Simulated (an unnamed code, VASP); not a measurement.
# One calculation of HfO2, two programs

```
Hf O
1.0
    -4.62500    4.62500    1.99388
     4.62500   -4.62500    1.99388
     4.62500    4.62500   -1.99388
Hf O
4 8
Direct
  0.29309 0.03485 0.32794
  0.03485 0.70691 0.74177
  0.96515 0.29309 0.25823
  0.70691 0.96515 0.67206
  0.50629 0.14720 0.65349
  0.17980 0.85602 0.03582
  0.14720 0.49371 0.64091
  0.14398 0.17980 0.32378
  0.85602 0.82020 0.67622
  0.85280 0.50629 0.35909
  0.82020 0.14398 0.96418
  0.49371 0.85280 0.34651
```

Alike in both runs: functional r2SCAN; k mesh 6 × 6 × 6; occupations gaussian, width 0.1 eV; no spin polarisation.

The unnamed code relaxed the structure, and its values are those at the end. VASP's run is a single point on that final structure, the one shown.

|  | VASP | unnamed code |
| --- | --- | --- |
| version | VASP 6.6.1 | unnamed code |
| potentials or method | VASP PAW PBE potentials, release 64 (Hf_pv, O) | scalar-relativistic, plane waves, PAW |
| plane-wave cutoff (eV) | 520 | 500 |
| valence electrons in the cell | 88 | 152 |

|  | VASP | unnamed code | unnamed code less VASP |
| --- | --- | --- | --- |
| gap on the k mesh at the Fermi level (eV) | 4.32 | 4.35 | +0.024 |
| least direct gap on the mesh (eV) | 4.89 | 4.91 | +0.018 |
| pressure (GPa) | -2.4 | -0.1 | +2.33 |
| rms of the force components (eV/Å) | 0.025 | 0.003 | -0.0222 |

VASP's potentials were made for PBE, not for r2SCAN. With one functional, cell and mesh, what is left measures potentials, basis and numerics. VASP's potentials hold 88 valence electrons a cell and the unnamed code's 152, so a difference there can come from the potentials and not from the codes.

Neither program's run includes spin-orbit coupling.

How long it took:

|  | unnamed code | VASP |
| --- | --- | --- |
| wall time | 12 min | not given |
| run on | 2 threads | 1 core |
| processor | Arm Neoverse V2 | Intel Xeon 8259CL |
| launch command | `dft run input.yaml --threads 2 --pin off --max-ram 5120MiB --backend cpu --events-out ev --progress --plain --runs-dir out` | `mpirun -np 1 vasp_std > vasp.out` |

Each run was timed once on a shared host, so it is rough. The unnamed code's time covers its whole relaxation, of 21 steps. The unnamed code was a development build.
